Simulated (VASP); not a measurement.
SiSn2:

```
CELL_PARAMETERS angstrom
0.00000 3.17989 3.17989
3.17989 0.00000 3.17989
3.17989 3.17989 0.00000
ATOMIC_POSITIONS crystal
Si 0.00000 0.00000 0.00000
Sn 0.25000 0.25000 0.25000
Sn 0.75000 0.75000 0.75000
```

The cell was generated, and may not be a known phase.

| Property | Result |
| --- | --- |
| Program | VASP 6.6.1 |
| Task | relaxation of cell and atoms |
| Functional | PBE |
| Potentials or basis | VASP PAW PBE potentials, release 64 (Si, Sn_d) |
| Cutoff | 500 eV |
| k mesh | 5 × 5 × 5 |
| Occupations | gaussian, width 0.2 eV |
| Spin | no spin polarisation |

At the start: pressure 16.4 GPa; volume 21.44 Å³/atom.

Task: How do energy, volume and symmetry change on relaxing?

Result: Over 3 steps the energy falls by 230.6 meV/atom and the volume is 26.89 Å³/atom (+25.5 %); space group Fm-3m (No. 225, to 0.1 Å) before and after.

Step by step:
| step | energy change (eV) | largest force (eV/Å) | pressure (GPa) | volume (Å³) |
| --- | --- | --- | --- | --- |
| 1 | 0.0000 | 0.0000 | 16.41 | 64.31 |
| 2 | -0.6401 | 0.0000 | -2.58 | 86.98 |
| 3 | -0.6919 | 0.0000 | 0.15 | 80.68 |

Final structure:
```yaml
crystal:
  lattice:
    - [0.00000, 3.42957, 3.42957]
    - [3.42957, 0.00000, 3.42957]
    - [3.42957, 3.42957, 0.00000]
  atoms:
    - { symbol: Si, position: [0.00000, 0.00000, 0.00000] }
    - { symbol: Sn, position: [0.25000, 0.25000, 0.25000] }
    - { symbol: Sn, position: [0.75000, 0.75000, 0.75000] }
```

Caveat: the volume moved by over 15 % at a fixed basis, so the end points are rough.

The PBE cell relaxation behind this (3 atoms in its input) took 40 s of wall time on one MPI rank of Intel Xeon 8481C. Launch command: `mpirun -np 1 vasp_std > vasp.out`. The host was shared with other jobs, which can slow a run.
